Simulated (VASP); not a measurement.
Set up this calculation in VASP 6.6.1, as the native input.

| Property | Result |
| --- | --- |
| Task | single point |
| Functional | PBE |
| Dispersion | D3(BJ) |
| Potentials or basis | VASP PAW PBE potentials, release 64 (Ag, O, H) |
| Cutoff | 520 eV |
| k mesh | 4 × 4 × 1 |
| Occupations | gaussian, width 0.1 eV |
| Spin | no spin polarisation |
| Dipole correction | yes |
| Further INCAR settings | LREAL = Auto; ALGO = Normal; EDIFF = 1e-07; NBANDS = 87 |

The structure of Ag6HO lies in POSCAR:

```
Ag6HO
1.0
    5.7606628201      0.0000000000      0.0000000000
   -2.8803314101      4.9888803449      0.0000000000
    0.0000000000      0.0000000000     25.0270614965
Ag O H
12 2 2
Direct
    0.3333333333      0.1666666667      0.3196539874
    0.3333333333      0.6666666667      0.3196539874
    0.8333333333      0.1666666667      0.3196539874
    0.8333333333      0.6666666667      0.3196539874
    0.6664985975      0.3333705008      0.4142844389
    0.6662758011      0.8336744392      0.4141379151
    0.1675319357      0.3347269836      0.4139068745
    0.1677606856      0.8335543615      0.4139832165
   -0.0002674598      0.5003815523      0.5083735183
    0.0022980948      0.0016750315      0.5073701796
    0.5004561409      0.5004178315      0.5086315795
    0.5000420287      0.0017137092      0.5090712469
    0.5431066836      0.8256274592      0.6685851491
    0.5532275900      0.8050986557      0.6095434178
    0.4639815651      0.6362326819      0.6779260305
    0.7467535368      0.8814338699      0.6034928192
```

These files were run (other wordings do the same):

INCAR

```
PREC     = Accurate       # precision mode
ENCUT    = 520            # plane-wave cutoff, eV
EDIFF    = 1E-7           # SCF threshold, eV
ISMEAR   = 0              # smearing method
SIGMA    = 0.1            # smearing width, eV
LREAL    = Auto         
LASPH    = True           # aspherical terms in the spheres
NELM     = 80             # most SCF steps
ALGO     = Normal         # electronic algorithm
ISIF     = 2              # what is computed and relaxed
LWAVE    = False          # write WAVECAR
LCHARG   = True           # write CHGCAR
LDIPOL   = True         
IDIPOL   = 3            
DIPOL    = 0.5 0.5 0.470
GGA      = PE             # functional
IVDW     = 12             # dispersion correction
LELF     = True           # ELF
LVHAR    = True         
LVACPOTAV= True         
NBANDS   = 87             # bands
```

KPOINTS

```
Automatic mesh
0
Gamma
  4 4 1
```

Potentials or basis: VASP PAW PBE potentials, release 64 (Ag, O, H).

Launch:

```console
$ cat potpaw_PBE.64/Ag/POTCAR potpaw_PBE.64/O/POTCAR potpaw_PBE.64/H/POTCAR > POTCAR
$ mpirun -np 1 vasp_std > vasp.out
```

It gave:

The largest force is 0.162 eV/Å, the band gap on the k mesh is zero (bands 73 and 74 overlap by 0.41 eV) and the dispersion energy per atom is -0.319 eV.

Wall time 23 min on 1 thread of Intel(R) Xeon(R) 6975P-C (Granite Rapids), with other jobs on the host, peak memory 1.1 GiB.
